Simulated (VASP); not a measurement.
# Ge (Pm-3m) in VASP: notebook, part 2 of 3

VASP 6.6.1. The steps go on from the part before.

## (4) Electric field gradients, PBE

This run uses another cell than the first one, of 19.95 Å³/atom, 1.042 times its volume.

File INCAR:

```
SYSTEM = Ge
  PREC = Accurate
  ENCUT = 520
  EDIFF = 1E-8
  ISMEAR = -1
  SIGMA = 0.05
  LREAL = .False.
  LASPH = .True.
  NELM = 100
  ALGO = Normal
  ISIF = 2
  LWAVE = .False.
  LCHARG = .False.
  GGA = PE
  LEFG = .True.
  NBANDS = 13
```

File KPOINTS:

```
regular mesh
0
Gamma
  13 13 13
  0 0 0
```

File POSCAR:

```
Ge
1.0
    2.7120739282      0.0000000000      0.0000000000
    0.0000000000      2.7120739282      0.0000000000
    0.0000000000      0.0000000000      2.7120739282
Ge
1
Direct
    0.0000000000      0.0000000000      0.0000000000
```

Potentials or basis: VASP PAW PBE potentials, release 64 (Ge_d).

Launch:

```sh
cat potpaw_PBE.64/Ge_d/POTCAR > POTCAR
mpirun -np 1 vasp_std > vasp.out
```

OUTCAR:

```text
SYSTEM = Ge
   PREC = Accurate
   ENCUT = 520
   EDIFF = 1E-8
   ISMEAR = -1
   LREAL = .False.
   LASPH = .True.
   NELM = 100
   ISIF = 2
   GGA = PE

 ion  position               nearest neighbor table
   1  0.000  0.000  0.000-

  LATTYP: Found a simple cubic cell.
 ALAT       =     2.7120739282

  Lattice vectors:

 A1 = (   2.7120739282,   0.0000000000,   0.0000000000)
 A2 = (   0.0000000000,   2.7120739282,   0.0000000000)
 A3 = (   0.0000000000,   0.0000000000,   2.7120739282)

Analysis of symmetry for initial positions (statically):
=====================================================================
 Subroutine PRICEL returns:
 Original cell was already a primitive cell.

 Routine SETGRP: Setting up the symmetry group for a
 simple cubic supercell.

 Subroutine GETGRP returns: Found 48 space group operations
 (whereof 48 operations were pure point group operations)
 out of a pool of 48 trial point group operations.

The static configuration has the point symmetry O_h .

Analysis of symmetry for dynamics (positions and initial velocities):
=====================================================================
 Subroutine PRICEL returns:
 Original cell was already a primitive cell.

 Routine SETGRP: Setting up the symmetry group for a
 simple cubic supercell.

 Subroutine GETGRP returns: Found 48 space group operations
 (whereof 48 operations were pure point group operations)
 out of a pool of 48 trial point group operations.

The dynamic configuration has the point symmetry O_h .

 Subroutine INISYM returns: Found 48 space group operations
[... 161 lines left out ...]
     11      15.9165      0.00000
     12      18.3207      0.00000
     13      34.4832      0.00000
[... 354 lines left out ...]
  band No.  band energies     occupation
      1     -18.6811      2.00000
      2     -18.6347      2.00000
      3     -18.5702      2.00000
      4     -18.5568      2.00000
      5     -18.5200      2.00000
      6      -2.2859      2.00000
      7       3.5127      2.00000
      8       6.3377      0.00118
      9      13.1287      0.00000
     10      16.3714      0.00000
     11      21.2419      0.00000
     12      24.8737      0.00000
     13      25.4237      0.00000

 [... further k-points ...]

------------------------ aborting loop because EDIFF is reached ----------------------------------------

  FORCE on cell =-STRESS in cart. coord.  units (eV):
  Direction    XX          YY          ZZ          XY          YZ          ZX
  --------------------------------------------------------------------------------------
  -------------------------------------------------------------------------------------
  Total        0.0052122      0.0052122      0.0052122     -0.0000000     -0.0000000     -0.0000000
  in kB        0.4186296      0.4186296      0.4186296     -0.0000000     -0.0000000     -0.0000000
  external PRESSURE =       0.4186296 kB  Pullay stress =       0.0000000 kB

 VOLUME and BASIS-vectors are now :
 -----------------------------------------------------------------------------
  energy-cutoff  :      520.00
  volume of cell :       19.95
      direct lattice vectors                 reciprocal lattice vectors
     2.712073928  0.000000000  0.000000000     0.368721512  0.000000000  0.000000000
     0.000000000  2.712073928  0.000000000     0.000000000  0.368721512  0.000000000
     0.000000000  0.000000000  2.712073928     0.000000000  0.000000000  0.368721512

 POSITION                                       TOTAL-FORCE (eV/Angst)
 -----------------------------------------------------------------------------------
      0.00000      0.00000      0.00000         0.000000      0.000000      0.000000
 -----------------------------------------------------------------------------------
    total drift:                               -0.000000      0.000000      0.000000

  FREE ENERGIE OF THE ION-ELECTRON SYSTEM (eV)
  ---------------------------------------------------
  free  energy   TOTEN  =        -4.2801174602 eV

  energy  without entropy=       -4.2756544126  energy(sigma->0) =       -4.27788594

 Electric field gradients (V/A^2)
---------------------------------------------------------------------
 ion       V_xx      V_yy      V_zz      V_xy      V_xz      V_yz
---------------------------------------------------------------------
   1      -0.000    -0.000    -0.000    -0.000    -0.000     0.000
---------------------------------------------------------------------

 Electric field gradients after diagonalization (V/A^2)
 (convention: |V_zz| > |V_xx| > |V_yy|)
----------------------------------------------------------------------
 ion       V_xx      V_yy      V_zz     asymmetry (V_yy - V_xx)/ V_zz
----------------------------------------------------------------------
   1      -0.000    -0.000    -0.000      -0.089
----------------------------------------------------------------------

           NMR quadrupolar parameters

 Cq : quadrupolar parameter    Cq=e*Q*V_zz/h
 eta: asymmetry parameters     (V_yy - V_xx)/ V_zz
 Q  : nuclear electric quadrupole moment in mb (millibarn)
----------------------------------------------------------------------
 ion       Cq(MHz)       eta       Q (mb)
----------------------------------------------------------------------
   1      -0.000      -0.089       1.000
----------------------------------------------------------------------
```

OSZICAR:

```text
N       E                     dE             d eps       ncg     rms          rms(c)
DAV:   1     0.621426917831E+02    0.62143E+02   -0.72384E+03  2349   0.289E+03
DAV:   2     0.160544485006E+01   -0.60537E+02   -0.57880E+02  2329   0.412E+02
DAV:   3    -0.419826101898E+01   -0.58037E+01   -0.57620E+01  2472   0.736E+01
DAV:   4    -0.428245141081E+01   -0.84190E-01   -0.84175E-01  2469   0.955E+00
DAV:   5    -0.428331194741E+01   -0.86054E-03   -0.86053E-03  2592   0.107E+00    0.137E+00
DAV:   6    -0.428035832296E+01    0.29536E-02   -0.58074E-03  2699   0.171E+00    0.791E-01
DAV:   7    -0.428010992211E+01    0.24840E-03   -0.44408E-03  2664   0.124E+00    0.772E-02
DAV:   8    -0.428012137103E+01   -0.11449E-04   -0.71557E-04  2619   0.612E-01    0.323E-02
DAV:   9    -0.428011775807E+01    0.36130E-05   -0.29009E-05  2733   0.113E-01    0.630E-03
DAV:  10    -0.428011768640E+01    0.71670E-07   -0.91391E-07  2419   0.105E-02    0.124E-03
DAV:  11    -0.428011746916E+01    0.21724E-06   -0.12885E-07  2509   0.383E-03    0.147E-04
DAV:  12    -0.428011746020E+01    0.89613E-08   -0.14245E-09  1822   0.668E-04
   1 F= -.42801175E+01 E0= -.42778859E+01  d E =-.446305E-02
```

stdout:

```text
POSCAR found type information on POSCAR Ge
 POSCAR found :  1 types and       1 ions
 scaLAPACK will be used
 LDA part: xc-table for (Slater+PW92), standard interpolation
 POSCAR, INCAR and KPOINTS ok, starting setup
 FFT: planning ... GRIDC
 FFT: planning ... GRID_SOFT
 FFT: planning ... GRID
 WAVECAR not read
 entering main loop
ion   1
```

Wall time 24 s (1 thread of Intel Xeon 8259CL, shared host); peak memory 0.13 GiB.

What came out:

```
Free energy            : -4.2801 eV
Pressure               : 0.0 GPa
Band gap on the k mesh : zero (band 7 reaches 12.48 eV, above the bottom of band 8 at 3.65 eV)
```

Caveat: without QUAD_EFG the Cq values of the log hold for a quadrupole moment of 1 mb, not for the nuclei.

## (5) Electric field gradients, PBE (volume scaled by 1.02)

File INCAR:

```
PREC = Accurate
ENCUT = 520
EDIFF = 1E-8
ISMEAR = -1
SIGMA = 0.05
LREAL = F
LASPH = T
NELM = 60
ALGO = Normal
ISIF = 2
LWAVE = F
LCHARG = F
GGA = PE
LEFG = T
NBANDS = 13
```

File KPOINTS:

```
regular mesh
0
Gamma
  13 13 13
```

File POSCAR:

```
Ge
1.0
    2.7300352061      0.0000000000      0.0000000000
    0.0000000000      2.7300352061      0.0000000000
    0.0000000000      0.0000000000      2.7300352061
Ge
1
Direct
    0.0000000000      0.0000000000      0.0000000000
```

Potentials or basis: VASP PAW PBE potentials, release 64 (Ge_d).

Launch:

```sh
cat potpaw_PBE.64/Ge_d/POTCAR > POTCAR
mpirun -np 1 vasp_std > vasp.out
```

OUTCAR:

```text
PREC = Accurate
   ENCUT = 520
   EDIFF = 1E-8
   ISMEAR = -1
   LREAL = F
   LASPH = T
   NELM = 60
   ISIF = 2
   GGA = PE

 ion  position               nearest neighbor table
   1  0.000  0.000  0.000-

  LATTYP: Found a simple cubic cell.
 ALAT       =     2.7300352061

  Lattice vectors:

 A1 = (   2.7300352061,   0.0000000000,   0.0000000000)
 A2 = (   0.0000000000,   2.7300352061,   0.0000000000)
 A3 = (   0.0000000000,   0.0000000000,   2.7300352061)

Analysis of symmetry for initial positions (statically):
=====================================================================
 Subroutine PRICEL returns:
 Original cell was already a primitive cell.

 Routine SETGRP: Setting up the symmetry group for a
 simple cubic supercell.

 Subroutine GETGRP returns: Found 48 space group operations
 (whereof 48 operations were pure point group operations)
 out of a pool of 48 trial point group operations.

The static configuration has the point symmetry O_h .

Analysis of symmetry for dynamics (positions and initial velocities):
=====================================================================
 Subroutine PRICEL returns:
 Original cell was already a primitive cell.

 Routine SETGRP: Setting up the symmetry group for a
 simple cubic supercell.

 Subroutine GETGRP returns: Found 48 space group operations
 (whereof 48 operations were pure point group operations)
 out of a pool of 48 trial point group operations.

The dynamic configuration has the point symmetry O_h .

 Subroutine INISYM returns: Found 48 space group operations
 (whereof 48 operations are pure point group operations),
 and found     1 'primitive' translations

----------------------------------------------------------------------------------------

                                     Primitive cell

  volume of cell :      20.3472

  direct lattice vectors                    reciprocal lattice vectors
     2.730035206  0.000000000  0.000000000     0.366295643  0.000000000  0.000000000
     0.000000000  2.730035206  0.000000000     0.000000000  0.366295643  0.000000000
     0.000000000  0.000000000  2.730035206     0.000000000  0.000000000  0.366295643

  length of vectors
     2.730035206  2.730035206  2.730035206     0.366295643  0.366295643  0.366295643

  position of ions in fractional coordinates (direct lattice)
     0.000000000  0.000000000  0.000000000

  ion indices of the primitive-cell ions
   primitive index   ion index
                 1           1

----------------------------------------------------------------------------------------

 KPOINTS: regular mesh

Automatic generation of k-mesh.
 Grid dimensions read from file:
 generate k-points for:   13   13   13

 Generating k-lattice:

  Cartesian coordinates                     Fractional coordinates (reciprocal lattice)
     0.028176588  0.000000000  0.000000000     0.076923077  0.000000000  0.000000000
     0.000000000  0.028176588  0.000000000     0.000000000  0.076923077  0.000000000
     0.000000000  0.000000000  0.028176588     0.000000000  0.000000000  0.076923077

[... 65 lines left out ...]
   TEBEG  =    0.0;   TEEND  =   0.0 temperature during run
   PSTRESS=    0.0 pullay stress
   NELECT =      14.0000    total number of electrons
   NUPDOWN=      -1.0000    fix difference up-down
   EMIN   =  10.00;   EMAX   =-10.00  energy-range for DOS
   EFERMI =   0.00;   METHOD = LEGACY
   ISMEAR =    -1;   SIGMA  =   0.05  broadening in eV -4-tet -1-fermi 0-gaus
   EFERMI_NEDOS =   21; number of points for ismear=-14 and -15
   IALGO  =     38    algorithm
   IMIX   =      4    mixing-type and parameters
     AMIX     =   0.40;   BMIX     =  1.00
     AMIX_MAG =   1.60;   BMIX_MAG =  1.00
  volume/ion in A,a.u.               =      20.35       137.31
  Fermi-wavevector in a.u.,A,eV,Ry     =   1.445271  2.731166 28.419958  2.088808
  Thomas-Fermi vector in A             =   2.563472
   LORBIT       =      0    0 simple, 1 ext, 2 COOP (PROOUT), +10 PAW based schemes
   GGA     = PE    functional components
   LHFCALC =     F    Hartree Fock is set to
   AEXX    =    0.0000 exact exchange contribution
   IVDW    =     0    specifies the selected vdW correction
   LEPSILON=     F    determine dielectric tensor
   LRPA    =     F    only Hartree local field effects (RPA)
 non-spin polarized calculation
  energy-cutoff  :      520.00
  volume of cell :       20.35
 maximum number of plane-waves:       556
   NGX = 11   NGY = 11   NGZ = 11

 number of electron      13.9999996 magnetization

 Free energy of the ion-electron system (eV)
  ---------------------------------------------------
  ext. energy  EPLUGINS =         0.00000000
  ---------------------------------------------------
  free energy    TOTEN  =        -4.27870780 eV

  energy without entropy =       -4.27431042  energy(sigma->0) =       -4.27650911

 E-fermi :   5.7599     XC(G=0): -10.8014

 val. band max:        5.7352696918   @ k =   0.4615   0.4615   0.3846
 cond. band min:       5.7727716519   @ k =   0.2308   0.0000   0.0000
 fundamental gap:      0.0375019602
 Fermi energy:         5.7598948664

 k-point     1 :       0.0000    0.0000    0.0000
  band No.  band energies     occupation
      1     -18.9490      2.00000
      2     -18.9490      2.00000
      3     -18.7208      2.00000
      4     -18.7208      2.00000
      5     -18.7208      2.00000
      6      -6.8619      2.00000
      7      12.1707      0.00000
      8      12.1707      0.00000
      9      12.1707      0.00000
     10      15.6408      0.00000
     11      15.6408      0.00000
     12      17.9123      0.00000
     13      34.0399      0.00000
[... 354 lines left out ...]
  band No.  band energies     occupation
      1     -18.8725      2.00000
      2     -18.8285      2.00000
      3     -18.7681      2.00000
      4     -18.7555      2.00000
      5     -18.7203      2.00000
      6      -2.4221      2.00000
      7       3.3620      2.00000
      8       6.1184      0.00154
      9      12.8933      0.00000
     10      15.9604      0.00000
     11      20.8654      0.00000
     12      24.4704      0.00000
     13      25.0244      0.00000

 [... further k-points ...]
[... 5 lines left out ...]
  --------------------------------------------------------------------------------------
  -------------------------------------------------------------------------------------
  Total       -0.1565542     -0.1565542     -0.1565542     -0.0000000      0.0000000     -0.0000000
  in kB      -12.3273722    -12.3273722    -12.3273722     -0.0000000      0.0000000     -0.0000000
  external PRESSURE =     -12.3273722 kB  Pullay stress =       0.0000000 kB

 VOLUME and BASIS-vectors are now :
 -----------------------------------------------------------------------------
  energy-cutoff  :      520.00
  volume of cell :       20.35
      direct lattice vectors                 reciprocal lattice vectors
     2.730035206  0.000000000  0.000000000     0.366295643  0.000000000  0.000000000
     0.000000000  2.730035206  0.000000000     0.000000000  0.366295643  0.000000000
     0.000000000  0.000000000  2.730035206     0.000000000  0.000000000  0.366295643

 POSITION                                       TOTAL-FORCE (eV/Angst)
 -----------------------------------------------------------------------------------
      0.00000      0.00000      0.00000         0.000000      0.000000      0.000000
 -----------------------------------------------------------------------------------
    total drift:                               -0.000000      0.000000      0.000000

  FREE ENERGIE OF THE ION-ELECTRON SYSTEM (eV)
  ---------------------------------------------------
  free  energy   TOTEN  =        -4.2787078047 eV

  energy  without entropy=       -4.2743104182  energy(sigma->0) =       -4.27650911

 Electric field gradients (V/A^2)
---------------------------------------------------------------------
 ion       V_xx      V_yy      V_zz      V_xy      V_xz      V_yz
---------------------------------------------------------------------
   1       0.000    -0.000     0.000    -0.000     0.000     0.000
---------------------------------------------------------------------

 Electric field gradients after diagonalization (V/A^2)
 (convention: |V_zz| > |V_xx| > |V_yy|)
----------------------------------------------------------------------
 ion       V_xx      V_yy      V_zz     asymmetry (V_yy - V_xx)/ V_zz
----------------------------------------------------------------------
   1       0.000     0.000    -0.000       0.383
----------------------------------------------------------------------

           NMR quadrupolar parameters

 Cq : quadrupolar parameter    Cq=e*Q*V_zz/h
 eta: asymmetry parameters     (V_yy - V_xx)/ V_zz
 Q  : nuclear electric quadrupole moment in mb (millibarn)
----------------------------------------------------------------------
 ion       Cq(MHz)       eta       Q (mb)
----------------------------------------------------------------------
   1      -0.000       0.383       1.000
----------------------------------------------------------------------
```

stdout:

```text
POSCAR found type information on POSCAR Ge
 POSCAR found :  1 types and       1 ions
 scaLAPACK will be used
 LDA part: xc-table for (Slater+PW92), standard interpolation
 POSCAR, INCAR and KPOINTS ok, starting setup
 FFT: planning ... GRIDC
 FFT: planning ... GRID_SOFT
 FFT: planning ... GRID
 WAVECAR not read
 entering main loop
ion   1
```

It took 25 s on 1 thread of Intel Xeon 8259CL, shared host; peak memory 0.13 GiB.

Results:

```yaml
Free_energy: -4.2787 eV
Pressure: -1.2 GPa
Band_gap_on_the_k_mesh: zero (band 7 reaches 12.17 eV, above the bottom of band 8 at 3.49 eV)
```

Caveat: the cell differs from its parent crystal (volume scaled by 1.02); without QUAD_EFG the Cq values of the log hold for a quadrupole moment of 1 mb, not for the nuclei.

(Part 2 of 3 ends here.)
